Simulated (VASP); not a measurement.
# GaP (R3m) in VASP: notebook, part 2 of 2

VASP 6.6.1. Earlier steps stand in the parts before.

## 3. Single point, PBE (epitaxial 111 strain -2.0%)

File INCAR:

```
  PREC = Accurate
  ENCUT = 520
  EDIFF = 1E-7
  ISMEAR = 0
  SIGMA = 0.01
  LREAL = False
  LASPH = True
  NELM = 100
  ALGO = Normal
  ISIF = 2
  LWAVE = False
  LCHARG = False
  GGA = PE
  NBANDS = 16
```

File KPOINTS:

```
Automatic mesh
0
Gamma
  4 4 4
```

File POSCAR:

```
GaP
1.0
    0.0526952480      2.7235865497      2.7235865497
    2.7235865497      0.0526952480      2.7235865497
    2.7235865497      2.7235865497      0.0526952480
Ga P
1 1
Direct
    0.0013733777      0.0013733777      0.0013733777
    0.2486266223      0.2486266223      0.2486266223
```

Potentials or basis: VASP PAW PBE potentials, release 64 (Ga_d, P).

The run is started by

```bash
$ cat potpaw_PBE.64/Ga_d/POTCAR potpaw_PBE.64/P/POTCAR > POTCAR
$ mpirun -np 1 vasp_std > vasp.out
```

OUTCAR:

```text
PREC = Accurate
   ENCUT = 520
   EDIFF = 1E-7
   ISMEAR = 0
   LREAL = False
   LASPH = True
   NELM = 100
   ISIF = 2
   GGA = PE

 ion  position               nearest neighbor table
   1  0.001  0.001  0.001-   2 2.33   2 2.33   2 2.33   2 2.36
   2  0.249  0.249  0.249-   1 2.33   1 2.33   1 2.33   1 2.36

  LATTYP: Found a trigonal (rhomboedric) cell.
 ALAT       =     3.8520934797
 COS(alpha) =     0.5192505545

  Lattice vectors:

 A1 = (   0.0526952480,   2.7235865497,   2.7235865497)
 A2 = (   2.7235865497,   0.0526952480,   2.7235865497)
 A3 = (   2.7235865497,   2.7235865497,   0.0526952480)

Analysis of symmetry for initial positions (statically):
=====================================================================
 Subroutine PRICEL returns:
 Original cell was already a primitive cell.

 Routine SETGRP: Setting up the symmetry group for a
 trigonal (rhombohedral) supercell.

 Subroutine GETGRP returns: Found  6 space group operations
 (whereof  6 operations were pure point group operations)
 out of a pool of 12 trial point group operations.

The static configuration has the point symmetry C_3v.

Analysis of symmetry for dynamics (positions and initial velocities):
=====================================================================
 Subroutine PRICEL returns:
 Original cell was already a primitive cell.

 Routine SETGRP: Setting up the symmetry group for a
 trigonal (rhombohedral) supercell.

 Subroutine GETGRP returns: Found  6 space group operations
 (whereof  6 operations were pure point group operations)
 out of a pool of 12 trial point group operations.

The dynamic configuration has the point symmetry C_3v.

 Subroutine INISYM returns: Found  6 space group operations
 (whereof  6 operations are pure point group operations),
 and found     1 'primitive' translations
[... 98 lines left out ...]
   ISMEAR =     0;   SIGMA  =   0.01  broadening in eV -4-tet -1-fermi 0-gaus
   EFERMI_NEDOS =   21; number of points for ismear=-14 and -15
   IALGO  =     38    algorithm
   IMIX   =      4    mixing-type and parameters
     AMIX     =   0.40;   BMIX     =  1.00
     AMIX_MAG =   1.60;   BMIX_MAG =  1.00
  volume/ion in A,a.u.               =      19.62       132.38
  Fermi-wavevector in a.u.,A,eV,Ry     =   1.262634  2.386032 21.691009  1.594244
  Thomas-Fermi vector in A             =   2.396032
   LORBIT       =      0    0 simple, 1 ext, 2 COOP (PROOUT), +10 PAW based schemes
   GGA     = PE    functional components
   LHFCALC =     F    Hartree Fock is set to
   AEXX    =    0.0000 exact exchange contribution
   IVDW    =     0    specifies the selected vdW correction
   LEPSILON=     F    determine dielectric tensor
   LRPA    =     F    only Hartree local field effects (RPA)
 non-spin polarized calculation
 Gauss-broadening in eV      SIGMA  =   0.01
  energy-cutoff  :      520.00
  volume of cell :       39.23
 maximum number of plane-waves:      1061
 NGX is ok and might be reduce to    30
   NGX = 15   NGY = 15   NGZ = 15

 number of electron      18.0000000 magnetization

 Free energy of the ion-electron system (eV)
  ---------------------------------------------------
  ext. energy  EPLUGINS =         0.00000000
  ---------------------------------------------------
  free energy    TOTEN  =        -8.93224674 eV

  energy without entropy =       -8.93224674  energy(sigma->0) =       -8.93224674

 E-fermi :   5.2444     XC(G=0):  -9.9549

 val. band max:        5.1104704271   @ k =   0.0000   0.0000   0.0000
 cond. band min:       6.4951935192   @ k =   0.5000   0.5000  -0.0000
 fundamental gap:      1.3847230921
 Fermi energy:         5.2443648887

 k-point     1 :       0.0000    0.0000    0.0000
  band No.  band energies     occupation
      1      -9.6298      2.00000
      2      -9.6298      2.00000
      3      -9.6288      2.00000
      4      -9.5215      2.00000
      5      -9.5214      2.00000
      6      -7.7152      2.00000
[... 224 lines left out ...]
      3      -9.6045      2.00000
      4      -9.5147      2.00000
      5      -9.5147      2.00000
      6      -5.6707      2.00000
[... 8 lines left out ...]
     15      16.6944      0.00000
     16      16.6944      0.00000

------------------------ aborting loop because EDIFF is reached ----------------------------------------

  FORCE on cell =-STRESS in cart. coord.  units (eV):
  Direction    XX          YY          ZZ          XY          YZ          ZX
  --------------------------------------------------------------------------------------
  -------------------------------------------------------------------------------------
  Total        1.4423093      1.4423093      1.4423093     -0.3410955     -0.3410955     -0.3410955
  in kB       58.8985026     58.8985026     58.8985026    -13.9290630    -13.9290630    -13.9290630
  external PRESSURE =      58.8985026 kB  Pullay stress =       0.0000000 kB

 VOLUME and BASIS-vectors are now :
 -----------------------------------------------------------------------------
  energy-cutoff  :      520.00
  volume of cell :       39.23
      direct lattice vectors                 reciprocal lattice vectors
     0.052695248  2.723586550  2.723586550    -0.188997056  0.185409795  0.185409795
     2.723586550  0.052695248  2.723586550     0.185409795 -0.188997056  0.185409795
     2.723586550  2.723586550  0.052695248     0.185409795  0.185409795 -0.188997056

 POSITION                                       TOTAL-FORCE (eV/Angst)
 -----------------------------------------------------------------------------------
      0.00755      0.00755      0.00755         0.000941      0.000941      0.000941
      1.36741      1.36741      1.36741        -0.000941     -0.000941     -0.000941
 -----------------------------------------------------------------------------------
    total drift:                               -0.000033     -0.000033     -0.000033

  FREE ENERGIE OF THE ION-ELECTRON SYSTEM (eV)
  ---------------------------------------------------
  free  energy   TOTEN  =        -8.9322467397 eV

  energy  without entropy=       -8.9322467397  energy(sigma->0) =       -8.93224674
```

OSZICAR:

```text
N       E                     dE             d eps       ncg     rms          rms(c)
DAV:   1     0.806303825567E+02    0.80630E+02   -0.92516E+03   432   0.165E+03
DAV:   2    -0.308558228496E+01   -0.83716E+02   -0.79729E+02   464   0.307E+02
DAV:   3    -0.914657712975E+01   -0.60610E+01   -0.60371E+01   560   0.649E+01
DAV:   4    -0.924065874943E+01   -0.94082E-01   -0.94065E-01   512   0.862E+00
DAV:   5    -0.924238524130E+01   -0.17265E-02   -0.17263E-02   560   0.993E-01    0.443E+00
DAV:   6    -0.896431426378E+01    0.27807E+00   -0.40532E-01   640   0.112E+01    0.298E+00
DAV:   7    -0.893068791556E+01    0.33626E-01   -0.11369E-01   536   0.230E+00    0.118E+00
DAV:   8    -0.893155576692E+01   -0.86785E-03   -0.16168E-02   520   0.152E+00    0.241E-01
DAV:   9    -0.893208039282E+01   -0.52463E-03   -0.15228E-03   496   0.525E-01    0.782E-02
DAV:  10    -0.893216496761E+01   -0.84575E-04   -0.13306E-04   584   0.137E-01    0.376E-02
DAV:  11    -0.893224656065E+01   -0.81593E-04   -0.10430E-04   504   0.865E-02    0.582E-03
DAV:  12    -0.893224638405E+01    0.17660E-06   -0.37814E-06   544   0.261E-02    0.414E-03
DAV:  13    -0.893224676588E+01   -0.38183E-06   -0.98302E-07   520   0.687E-03    0.183E-03
DAV:  14    -0.893224673965E+01    0.26226E-07   -0.24661E-08   384   0.191E-03
   1 F= -.89322467E+01 E0= -.89322467E+01  d E =-.243843E-81
```

It took 20 s on 1 thread of Intel Xeon 8259CL, shared host; peak memory 0.13 GiB.

Results:

```yaml
Free_energy: -8.9322 eV
Pressure: 5.9 GPa
Band_gap_on_the_k_mesh: 1.38 eV (least direct gap 1.93 eV)
```

Stress tensor (GPa, compression positive):
```
 5.89 -1.39 -1.39
-1.39  5.89 -1.39
-1.39 -1.39  5.89
```

Levels at points of the mesh, in eV from the valence-band top:
```csv
k point,band 5,band 6,band 7,band 8,band 9,band 10,band 11,band 12,band 13,band 14
"(0.00, 0.00, 0.00)",-14.63,-12.83,-0.26,0.00,0.00,1.93,3.61,3.88,3.88,8.86
"(0.50, 0.00, 0.00)",-14.62,-10.60,-6.90,-1.37,-1.23,1.56,4.49,4.61,8.18,11.02
"(0.50, 0.50, 0.00)",-14.61,-9.70,-7.01,-3.01,-2.77,1.38,1.77,10.65,10.65,11.48
"(0.50, 0.50, 0.50)",-14.63,-10.78,-6.99,-1.10,-1.10,1.97,4.75,4.75,8.38,10.88
```

Caveat: the k points lie up to 0.51 Å⁻¹ apart; the cell differs from its parent crystal (epitaxial 111 strain -2.0%). A k mesh can miss the band edges.

## 4. Single point, PBE (epitaxial 111 strain -3.0%)

File INCAR:

```
SYSTEM = GaP
PREC     = Accurate       ! precision mode
ENCUT    = 520            ! plane-wave cutoff, eV
EDIFF    = 1E-6           ! SCF threshold, eV
ISMEAR   = -1             ! smearing method
SIGMA    = 0.02           ! smearing width, eV
LREAL    = .False.        ! projectors in reciprocal space
LASPH    = .True.         ! aspherical terms in the spheres
NELM     = 100            ! most SCF steps
ALGO     = Normal         ! electronic algorithm
ISIF     = 2              ! what is computed and relaxed
LWAVE    = .False.        ! write WAVECAR
LCHARG   = .False.        ! write CHGCAR
GGA      = PE             ! functional
NBANDS   = 16             ! bands
```

File KPOINTS:

```
Automatic mesh
0
Gamma
  8 8 8
  0 0 0
```

File POSCAR:

```
GaP
1.0
    0.0791212476      2.7227585564      2.7227585564
    2.7227585564      0.0791212476      2.7227585564
    2.7227585564      2.7227585564      0.0791212476
Ga P
1 1
Direct
    0.0020632664      0.0020632664      0.0020632664
    0.2479367336      0.2479367336      0.2479367336
```

The run is started by

```bash
$ cat potpaw_PBE.64/Ga_d/POTCAR potpaw_PBE.64/P/POTCAR > POTCAR
$ mpirun -np 1 vasp_std > vasp.out
```

Run time: 73 s. Hardware: 1 thread of Intel Xeon 8259CL, shared host; peak memory 0.16 GiB.

It converged, with:

- Free energy: -9.0391 eV
- Pressure: 7.0 GPa
- Largest force: 0.032 eV/Å
- Band gap on the k mesh: 1.25 eV (least direct gap 1.92 eV)

Forces in eV/Å, atoms in the order of the input:
```
Ga   0.018  0.018  0.018
P   -0.018 -0.018 -0.018
```

Stress tensor (GPa, compression positive):
```
 7.03 -2.19 -2.19
-2.19  7.03 -2.19
-2.19 -2.19  7.03
```

Levels at points of the mesh, in eV from the valence-band top:
| k point | band 5 | band 6 | band 7 | band 8 | band 9 | band 10 | band 11 | band 12 | band 13 | band 14 |
| --- | --- | --- | --- | --- | --- | --- | --- | --- | --- | --- |
| (0.00, 0.00, 0.00) | -14.66 | -12.99 | -0.41 | 0.00 | 0.00 | 1.92 | 3.57 | 3.93 | 3.93 | 8.91 |
| (0.50, 0.00, 0.00) | -14.65 | -10.69 | -7.01 | -1.50 | -1.28 | 1.52 | 4.42 | 4.60 | 8.14 | 10.99 |
| (0.50, 0.50, 0.00) | -14.64 | -9.80 | -7.11 | -3.16 | -2.79 | 1.25 | 1.80 | 10.64 | 10.67 | 11.63 |
| (0.50, 0.50, 0.50) | -14.66 | -10.97 | -7.14 | -1.09 | -1.09 | 2.15 | 4.80 | 4.80 | 8.43 | 10.88 |

Caveat: the cell differs from its parent crystal (epitaxial 111 strain -3.0%); the cell stands under pressure. A k mesh can miss the band edges.

## 5. The runs side by side

| level | spin | cell | k mesh | smearing | gap on the mesh (eV) | pressure (GPa) | largest force (eV/Å) |
| --- | --- | --- | --- | --- | --- | --- | --- |
| r2SCAN | non-collinear, zero start, SOC | a = 3.851 Å, angles 58.1°, 2 atoms, epitaxial 111 strain -3.0% | 8 × 8 × 8 | fermi-dirac 0.02 eV | - | 4.6 | 0.01 |
| PBE | off | a = 3.852 Å, angles 58.7°, 2 atoms, epitaxial 111 strain -2.0% | 4 × 4 × 4 | gaussian 0.01 eV | 1.38 | 5.9 | - |
| PBE | off | a = 3.851 Å, angles 58.1°, 2 atoms, epitaxial 111 strain -3.0% | 8 × 8 × 8 | fermi-dirac 0.02 eV | 1.25 | 7.0 | 0.03 |

Alike in all rows: task single point; potentials or basis VASP PAW PBE potentials, release 64 (Ga_d, P); cutoff (eV) 520.

Caveats: some runs use coarse meshes; the cell stands under pressure (at least some runs); the PAW data sets were made with another functional, which shifts forces and pressure a little (at least some runs).

Total energies depend on the potentials used, so only differences within one code and one set of settings carry meaning.
